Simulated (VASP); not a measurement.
# BiN (P-6m2) in VASP: further runs, part 2 of 2

VASP 6.6.1. The steps go on from the part before.

## Step 3: Single point, PBE

This run uses another cell than the first one, of 18.21 Å³/atom.

INCAR

```
SYSTEM = BiN
  ALGO = Normal
  EDIFF = 1E-7
  ENCUT = 520
  GGA = PE
  ISIF = 2
  ISMEAR = 0
  LASPH = .TRUE.
  LCHARG = .TRUE.
  LELF = .TRUE.
  LREAL = .FALSE.
  LVHAR = .TRUE.
  LWAVE = .FALSE.
  NBANDS = 17
  NELM = 60
  PREC = Accurate
  SIGMA = 0.1
```

KPOINTS

```
k-points
0
G
  6 6 4
  0 0 0
```

POSCAR

```
BiN
1.0
    2.9007931900      0.0000000000      0.0000000000
   -1.4503966000      2.5121606000      0.0000000000
    0.0000000000      0.0000000000      4.9979805700
Bi N
1 1
Direct
    0.0000000000      0.0000000000      0.5000000000
    0.6666666700      0.3333333300      0.0000000000
```

Potentials or basis: VASP PAW PBE potentials, release 64 (Bi_d, N).

Launch:

```bash
$ cat potpaw_PBE.64/Bi_d/POTCAR potpaw_PBE.64/N/POTCAR > POTCAR
$ mpirun -np 1 vasp_std > vasp.out
```

OUTCAR:

```text
SYSTEM = BiN
   EDIFF = 1E-7
   ENCUT = 520
   GGA = PE
   ISIF = 2
   ISMEAR = 0
   LASPH = .TRUE.
   LREAL = .FALSE.
   NELM = 60
   PREC = Accurate

 ion  position               nearest neighbor table
   1  0.000  0.000  0.500-
   2  0.667  0.333  0.000-

  LATTYP: Found a hexagonal cell.
 ALAT       =     2.9007931900
 C/A-ratio  =     1.7229703197

  Lattice vectors:

 A1 = (   2.9007931900,   0.0000000000,   0.0000000000)
 A2 = (  -1.4503966000,   2.5121606000,   0.0000000000)
 A3 = (   0.0000000000,   0.0000000000,   4.9979805700)

Analysis of symmetry for initial positions (statically):
=====================================================================
 Subroutine PRICEL returns:
 Original cell was already a primitive cell.

 Routine SETGRP: Setting up the symmetry group for a
 hexagonal supercell.

 Subroutine GETGRP returns: Found 12 space group operations
 (whereof 12 operations were pure point group operations)
 out of a pool of 24 trial point group operations.

The static configuration has the point symmetry D_3h.

Analysis of symmetry for dynamics (positions and initial velocities):
[... 155 lines left out ...]

 E-fermi :   7.4191     XC(G=0): -10.9441

 val. band max:        7.4105012902   @ k =   0.5000   0.0000   0.5000
 cond. band min:       7.4517702902   @ k =   0.1667   0.1667   0.2500
 fundamental gap:      0.0412690000
 Fermi energy:         7.4190617227

 k-point     1 :       0.0000    0.0000    0.0000
  band No.  band energies     occupation
      1     -16.5301      2.00000
      2     -16.4640      2.00000
      3     -16.4640      2.00000
      4     -15.8909      2.00000
      5     -15.8909      2.00000
      6      -8.4443      2.00000
[... 397 lines left out ...]
      4     -16.1714      2.00000
      5     -15.9082      2.00000
      6      -4.1520      2.00000
[... 9 lines left out ...]
     16      20.1769      0.00000
     17      21.9423      0.00000

------------------------ aborting loop because EDIFF is reached ----------------------------------------

  FORCE on cell =-STRESS in cart. coord.  units (eV):
  Direction    XX          YY          ZZ          XY          YZ          ZX
  --------------------------------------------------------------------------------------
  -------------------------------------------------------------------------------------
  Total        6.9008663      6.9008664     -6.2302407     -0.0000000      0.0000000      0.0000000
  in kB      303.5676350    303.5676365   -274.0669558     -0.0000006      0.0000000      0.0000000
  external PRESSURE =     111.0227719 kB  Pullay stress =       0.0000000 kB

 VOLUME and BASIS-vectors are now :
 -----------------------------------------------------------------------------
  energy-cutoff  :      520.00
  volume of cell :       36.42
      direct lattice vectors                 reciprocal lattice vectors
     2.900793190  0.000000000  0.000000000     0.344733297  0.199031862  0.000000000
    -1.450396600  2.512160600  0.000000000     0.000000000  0.398063723  0.000000000
     0.000000000  0.000000000  4.997980570     0.000000000  0.000000000  0.200080810

 POSITION                                       TOTAL-FORCE (eV/Angst)
 -----------------------------------------------------------------------------------
      0.00000      0.00000      2.49899        -0.000000      0.000000      0.000000
      1.45040      0.83739      0.00000         0.000000      0.000000      0.000000
 -----------------------------------------------------------------------------------
    total drift:                               -0.000010      0.000006     -0.000000

  FREE ENERGIE OF THE ION-ELECTRON SYSTEM (eV)
  ---------------------------------------------------
  free  energy   TOTEN  =        -6.7694953689 eV

  energy  without entropy=       -6.7556535991  energy(sigma->0) =       -6.76257448
```

OSZICAR:

```text
N       E                     dE             d eps       ncg     rms          rms(c)
DAV:   1     0.162933020395E+03    0.16293E+03   -0.11161E+04   714   0.147E+03
DAV:   2     0.353825783503E+01   -0.15939E+03   -0.15474E+03   780   0.354E+02
DAV:   3    -0.762568238712E+01   -0.11164E+02   -0.11053E+02   833   0.971E+01
DAV:   4    -0.790954332935E+01   -0.28386E+00   -0.28204E+00   961   0.165E+01
DAV:   5    -0.791461295924E+01   -0.50696E-02   -0.50692E-02   923   0.191E+00    0.598E+00
DAV:   6    -0.797944456403E+01   -0.64832E-01   -0.25428E+01  1004   0.177E+01    0.742E+00
DAV:   7    -0.679441317222E+01    0.11850E+01   -0.98558E+00   983   0.924E+00    0.133E+00
DAV:   8    -0.677626469560E+01    0.18148E-01   -0.21419E-01   783   0.278E+00    0.555E-01
DAV:   9    -0.676960798514E+01    0.66567E-02   -0.30891E-02  1039   0.104E+00    0.176E-01
DAV:  10    -0.676944801665E+01    0.15997E-03   -0.48482E-03   921   0.468E-01    0.829E-02
DAV:  11    -0.676950032823E+01   -0.52312E-04   -0.33927E-04   841   0.193E-01    0.314E-02
DAV:  12    -0.676949893919E+01    0.13890E-05   -0.17995E-05   992   0.303E-02    0.172E-02
DAV:  13    -0.676949604111E+01    0.28981E-05   -0.68031E-06   903   0.241E-02    0.386E-03
DAV:  14    -0.676949544080E+01    0.60031E-06   -0.17633E-06   900   0.918E-03    0.125E-03
DAV:  15    -0.676949536887E+01    0.71926E-07   -0.13271E-07   481   0.314E-03
   1 F= -.67694954E+01 E0= -.67625745E+01  d E =-.138418E-01
```

Run time: 7.4 s. Hardware: 1 thread of Intel Xeon 6975P-C (Granite Rapids), shared host; peak memory 0.16 GiB.

What came out:

```
Free energy            : -6.7695 eV
Pressure               : 11.1 GPa
Band gap on the k mesh : zero (bands 10 and 11 overlap by 2.87 eV)
```

Caveat: the k points lie up to 0.42 Å⁻¹ apart, too coarse for converged energies and pressures of a metal; spin-orbit coupling is left out, which moves the levels of the heavy elements.

## Step 4: Single point, PBE

This run uses another cell than the first one, of 17.31 Å³/atom.

INCAR

```
PREC = Accurate
ENCUT = 520
EDIFF = 1E-6
ISMEAR = 0
SIGMA = 0.1
LREAL = False
LASPH = True
NELM = 80
ALGO = Normal
ISIF = 2
LWAVE = False
LCHARG = False
GGA = PE
NBANDS = 17
```

KPOINTS

```
regular mesh
0
Gamma
  6 6 6
```

POSCAR

```
BiN
1.0
    3.4936461920      0.0000000000      0.0000000000
   -1.7468230960      3.0255863542      0.0000000000
    0.0000000000      0.0000000000      3.2745571471
Bi N
1 1
Direct
    0.0000000000      0.0000000000      0.5000000000
    0.6666666667      0.3333333333      0.0000000000
```

Launch:

```bash
$ cat potpaw_PBE.64/Bi_d/POTCAR potpaw_PBE.64/N/POTCAR > POTCAR
$ mpirun -np 1 vasp_std > vasp.out
```

Run time: 6.7 s. Hardware: 1 thread of Intel Xeon 6975P-C (Granite Rapids), shared host; peak memory 0.15 GiB.

It converged, with:

```
Free energy            : -10.2327 eV
Pressure               : -0.2 GPa
Band gap on the k mesh : zero (bands 10 and 11 overlap by 2.48 eV)
```

Stress tensor (GPa, compression positive):
```
-0.17  0.00  0.00
 0.00 -0.17  0.00
 0.00  0.00 -0.36
```

Levels at points of the mesh, in eV from the Fermi level:
| k point | band 6 | band 7 | band 8 | band 9 | band 10 | band 11 | band 12 | band 13 | band 14 | band 15 |
| --- | --- | --- | --- | --- | --- | --- | --- | --- | --- | --- |
| (0.00, 0.00, 0.00) | -15.98 | -7.68 | -2.40 | -1.46 | -1.46 | 4.65 | 4.65 | 7.39 | 7.46 | 8.44 |
| (0.50, 0.00, 0.00) | -13.69 | -10.83 | -2.98 | -2.51 | -1.02 | 1.80 | 5.48 | 5.85 | 7.13 | 13.21 |
| (0.00, 0.00, 0.50) | -13.57 | -11.91 | -0.80 | -0.80 | 0.02 | 0.72 | 5.48 | 5.48 | 10.99 | 11.88 |
| (0.50, 0.00, 0.50) | -12.46 | -9.25 | -5.25 | -5.08 | -1.11 | 2.65 | 2.71 | 3.18 | 8.67 | 11.78 |

Caveat: spin-orbit coupling is left out, which moves the levels of the heavy elements.

## Step 5: Relaxation of cell and atoms, PBE

This run uses another cell than the first one, of 18.21 Å³/atom.

INCAR

```
SYSTEM = BiN
PREC = Accurate
ENCUT = 600
EDIFF = 1E-6
ISMEAR = 0
SIGMA = 0.1
LREAL = .FALSE.
LASPH = .TRUE.
NELM = 80
ALGO = Normal
ISIF = 3
LWAVE = .FALSE.
LCHARG = .FALSE.
GGA = PE
IBRION = 2
NSW = 90
EDIFFG = -0.04
```

KPOINTS

```
regular mesh
0
G
  6 6 4
  0 0 0
```

POSCAR

```
BiN
1.0
    2.9007931900      0.0000000000      0.0000000000
   -1.4503966000      2.5121606000      0.0000000000
    0.0000000000      0.0000000000      4.9979805700
Bi N
1 1
Direct
    0.0000000000      0.0000000000      0.5000000000
    0.6666666700      0.3333333300      0.0000000000
```

Launch:

```bash
$ cat potpaw_PBE.64/Bi_d/POTCAR potpaw_PBE.64/N/POTCAR > POTCAR
$ mpirun -np 1 vasp_std > vasp.out
```

It took 41 s on 1 thread of Intel Xeon 6975P-C (Granite Rapids), shared host; peak memory 0.17 GiB.

The run converged. Its results:

| Item | Value |
| --- | --- |
| Free energy | -10.2643 eV |
| Relaxed volume | 17.07 Å³/atom |
| Relaxed cell | a = 3.455 Å, b = 3.455 Å, c = 3.303 Å, α = 90.00°, β = 90.00°, γ = 120.00° |
| Space group after relaxing (to 0.1 Å) | P-6m2 (No. 187) |
| Pressure after relaxing | 0.2 GPa |
| Band gap on the k mesh | zero (bands 10 and 11 overlap by 2.62 eV) |

Stress tensor (GPa, compression positive):
```
0.24 0.00 0.00
0.00 0.24 0.00
0.00 0.00 0.09
```

Final structure:
```xyz
2
Lattice="3.4551 0.0000 0.0000 -1.7275 2.9922 0.0000 0.0000 0.0000 3.3028" Properties=species:S:1:pos:R:3 pbc="T T T"
Bi    0.0000    0.0000    1.6514
N     1.7275    0.9974    0.0000
```

Levels at points of the mesh, in eV from the Fermi level:
```tsv
k point	band 7	band 8	band 9	band 10	band 11	band 12	band 13	band 14
(0.00, 0.00, 0.00)	-7.56	-2.52	-1.28	-1.28	5.01	5.01	7.43	8.80
(0.50, 0.00, 0.00)	-10.67	-2.81	-2.44	-1.04	1.80	5.45	6.02	7.20
(0.00, 0.00, 0.50)	-11.98	-0.67	-0.67	0.36	0.88	5.81	5.81	11.26
(0.50, 0.00, 0.50)	-9.16	-5.28	-4.98	-0.99	2.74	2.88	3.49	8.92
```

Caveat: the k points lie up to 0.48 Å⁻¹ apart in the final cell, too coarse for converged energies and pressures of a metal; a cell axis changed by over 15 % at a fixed basis, so the end point is rough; spin-orbit coupling is left out, which moves the levels of the heavy elements.

## Step 6: The runs side by side

| task | cell | k mesh | cutoff (eV) | gap on the mesh (eV) | pressure (GPa) |
| --- | --- | --- | --- | --- | --- |
| single point | a = 3.464, b = 3.464, c = 3.301 Å, angles 90.0, 90.0, 120.0°, 2 atoms | 6 × 6 × 4 | 520 | none | 0.1 |
| single point | a = 2.901, b = 2.901, c = 4.998 Å, angles 90.0, 90.0, 120.0°, 2 atoms | 6 × 6 × 4 | 520 | none | 11.1 |
| single point | a = 3.494, b = 3.494, c = 3.275 Å, angles 90.0, 90.0, 120.0°, 2 atoms | 6 × 6 × 6 | 520 | none | -0.2 |
| relaxation of cell and atoms | relaxed from a = 2.901, b = 2.901, c = 4.998 Å, angles 90.0, 90.0, 120.0°, 2 atoms | 6 × 6 × 4 | 600 | none | 0.2 |

Alike in all rows: level PBE; potentials or basis VASP PAW PBE potentials, release 64 (Bi_d, N); no spin polarisation; smearing gaussian 0.1 eV.

Caveats: some runs use coarse meshes; spin-orbit coupling is left out, which moves the levels of the heavy elements; a cell axis changed by over 15 % at a fixed basis, so the end point is rough (at least some runs).

Total energies depend on the potentials used, so only differences within one code and one set of settings carry meaning.

The gap in the log of VASP goes by the Fermi energy; the results here count the filled bands.